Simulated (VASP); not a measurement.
Write the native input for VASP 6.6.1 that does the following.

```
Task                   : single point
Functional             : PBE
Potentials or basis    : VASP PAW PBE potentials, release 64 (Ti_sv, N)
Cutoff                 : 520 eV
k mesh                 : 6 × 6 × 1
Occupations            : gaussian, width 0.1 eV
Spin                   : no spin polarisation
Dipole correction      : yes
Further INCAR settings : ALGO = Normal; EDIFF = 1e-06; NBANDS = 51; NELMDL = -8
```

The structure of Ti3N lies in POSCAR:

```
Ti3N
1.0
    4.6037402192      0.0000000000      0.0000000000
   -2.3018701096      3.9869559822      0.0000000000
    0.0000000000      0.0000000000     22.4968207719
Ti N
6 2
Direct
    0.6666666667      0.3333333333      0.1778029012
    0.3333333333      0.6666666667      0.2195747829
    0.0000000000      0.0000000000      0.2613466647
    0.6666666667      0.3333333333      0.2980472807
    0.3333333333      0.6666666667      0.3304570075
    0.0000000000      0.0000000000      0.3776898460
   -0.1725627278      0.1725627278      0.4559231225
    0.1725627278     -0.1725627278      0.4559231225
```

These files were run (other wordings do the same):

INCAR

```
PREC = Accurate
ENCUT = 520
EDIFF = 1E-6
ISMEAR = 0
SIGMA = 0.1
LREAL = F
LASPH = T
NELM = 120
ALGO = Normal
ISIF = 2
LWAVE = F
LCHARG = F
LDIPOL = T
IDIPOL = 3
DIPOL = 0.5 0.5 0.322
GGA = PE
NBANDS = 51
GGA_COMPAT = F
NELMDL = -8
```

KPOINTS

```
Automatic mesh
0
Gamma
  6 6 1
```

Potentials or basis: VASP PAW PBE potentials, release 64 (Ti_sv, N).

Command:

```bash
$ cat potpaw_PBE.64/Ti_sv/POTCAR potpaw_PBE.64/N/POTCAR > POTCAR
$ mpirun -np 1 vasp_std > vasp.out
```

It gave:

```
Largest force          : 5.770 eV/Å
Band gap on the k mesh : zero (bands 41 and 42 overlap by 0.18 eV)
```

It took 21 min on 1 thread of Oxide Virtual Turin-like Processor, on a shared host, peak memory 0.54 GiB.
